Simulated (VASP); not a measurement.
WSeS, 3 atoms in the cell. The cell holds a slab with vacuum, 3 atoms: a = 3.179 Å, b = 3.179 Å, c = 32.000 Å, α = 90.00°, β = 90.00°, γ = 120.00°. 

* Program: VASP 6.6.1
* Task: single point
* Functional: PBE
* Dispersion: D3(BJ)
* Potentials or basis: VASP PAW PBE potentials, release 64 (W_sv, S, Se)
* Cutoff: 400 eV
* k mesh: 12 × 12 × 1
* Occupations: gaussian, width 0.02 eV
* Spin: no spin polarisation
* Dipole correction: yes
* Further INCAR settings: ALGO = Normal; EDIFF = 1e-06; NBANDS = 20; NELMDL = -8

Potentials or basis: VASP PAW PBE potentials, release 64 (W_sv, S, Se).

Command:

```console
$ cat potpaw_PBE.64/W_sv/POTCAR potpaw_PBE.64/S/POTCAR potpaw_PBE.64/Se/POTCAR > POTCAR
$ mpirun -np 1 vasp_std > vasp.out
```

Hardware: 1 thread of Intel Xeon 8481C, with other jobs on the host.

Question: Estimate the wall time of this run.

Answer: Wall time 3 min on 1 thread of Intel Xeon 8481C, on a shared host, peak memory 0.38 GiB. Counts: scf iterations 27, k points 19.
